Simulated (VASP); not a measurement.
BiAu, 2 atoms in the cell. The structure is monoclinic, space group C2/m (No. 12). The conventional cell has a = 4.446 Å, b = 4.402 Å, c = 5.706 Å, α = 90.00°, β = 91.66°, γ = 90.00°. Within 3.8 Å of Bi (site symmetry 2/m) lie 2 Au at 2.85 Å and 4 Bi at 3.13 Å. Au (site symmetry 2/m) has 2 Bi at 2.85 Å and 4 Au at 3.13 Å within 3.8 Å. 

```yaml
Program: VASP 6.6.1
Task: single point
Functional: PBE
Potentials_or_basis: VASP PAW PBE potentials, release 64 (Bi_d, Au)
Cutoff: 500 eV
k_mesh: 2 × 2 × 2
Occupations: fermi-dirac, width 0.0680285 eV
Spin: no spin polarisation
Hubbard_terms: Au d U = 2.6 eV
Dipole_correction: no
Further_INCAR_settings: ALGO = Normal; EDIFF = 1e-06; NBANDS = 20
```

Potentials or basis: VASP PAW PBE potentials, release 64 (Bi_d, Au).

Run with:

```bash
$ cat potpaw_PBE.64/Bi_d/POTCAR potpaw_PBE.64/Au/POTCAR > POTCAR
$ mpirun -np 1 vasp_std > vasp.out
```

Hardware: 1 thread of Intel(R) Xeon(R) Processor (Emerald Rapids), on a shared host.

**Question.** Estimate the wall time of this run.

**Answer.** Run time: 6.9 s on 1 thread of Intel(R) Xeon(R) Processor (Emerald Rapids), on a shared host, peak memory 0.16 GiB. Counts: scf iterations 11, k points 6.
